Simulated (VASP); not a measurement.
Si, 2 atoms in the cell. It takes space group Fd-3m (No. 227, cubic). The conventional cell has a = 5.431 Å, b = 5.431 Å, c = 5.431 Å, α = 90.00°, β = 90.00°, γ = 90.00°. Within 3.1 Å of Si (site symmetry -43m) lie 4 Si at 2.35 Å. 

* Program: VASP 6.6.1
* Task: relaxation of cell and atoms
* Functional: r2SCAN
* Potentials or basis: VASP PAW PBE potentials, release 64 (Si)
* Cutoff: 550 eV
* k mesh: 8 × 8 × 8
* Occupations: gaussian, width 0.02 eV
* Spin: no spin polarisation
* Dipole correction: no
* Further INCAR settings: ALGO = Normal; EDIFF = 1e-07; IBRION = 2; EDIFFG = -0.002; NSW = 100; ISIF = 3

Potentials or basis: VASP PAW PBE potentials, release 64 (Si).

Launch:

```bash
$ cat potpaw_PBE.64/Si/POTCAR > POTCAR
$ cp INCAR.step1 INCAR
$ mpirun -np 1 vasp_std > vasp.out
$ cp INCAR.step2 INCAR
$ mpirun -np 1 vasp_std > vasp.out
```

Hardware: 1 thread of Intel Xeon 8481C (shared host).

Q: How long does it take, and how much memory?

A: Wall time 110 s on 1 thread of Intel Xeon 8481C (shared host), peak memory 0.17 GiB. Counts: k points 29, ion steps 3.
